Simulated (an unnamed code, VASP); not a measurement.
**One calculation of BaS, two programs**

```
Ba S
1.0
     3.72181    0.00000    0.00000
     0.00000    3.72181    0.00000
     0.00000    0.00000    3.86105
Ba S
1 1
Direct
  0.00000 0.00000 0.00000
  0.50000 0.50000 0.50000
```

Change from the starting cell: epitaxial_xy strain -2.9%.

Alike in both runs: task single point; functional HSE06; k mesh 4 × 4 × 4; no spin polarisation.

|  | VASP | unnamed code |
| --- | --- | --- |
| version | VASP 6.6.1 | unnamed code |
| potentials or method | VASP PAW PBE potentials, release 64 (Ba_sv, S) | plane waves, PAW |
| plane-wave cutoff (eV) | 520 | 420 |
| occupations | gaussian, width 0.01 eV | fixed |
| valence electrons in the cell | 16 | 16 |

The unnamed code gave:

| Quantity | Value |
| --- | --- |
| gap on the k mesh at the Fermi level (eV) | 2.23 |
| pressure (GPa) | 2.4 |
| traceless stress, the component that is largest in VASP (GPa) | -3.03 |

Question: Which values does VASP return?

Answer: gap on the k mesh at the Fermi level (eV): 2.11; pressure (GPa): 3.4; traceless stress, the component that is largest in VASP (GPa): -3.06.

The unnamed code's warnings: stress exchange threshold loose, stress scf threshold loose.

The k mesh is coarse, so the values compare programs but aren't converged. Spin-orbit coupling is off throughout.

Cost of the runs:

|  | VASP | unnamed code |
| --- | --- | --- |
| wall time | not given | 59 s |
| run on | 1 core | 4 threads |
| processor | Intel Xeon 6975P-C (Granite Rapids) | not recorded |
| launch command | `mpirun -np 1 vasp_std > vasp.out` | `dft run input.yaml --threads 4 --pin off --max-ram 3686MiB --backend cpu --events-out ev --progress --plain --runs-dir out` |

Each time is that of a single run on a host shared with other jobs, which can slow it. A time includes anything else that the run computed. The unnamed code was a development build.
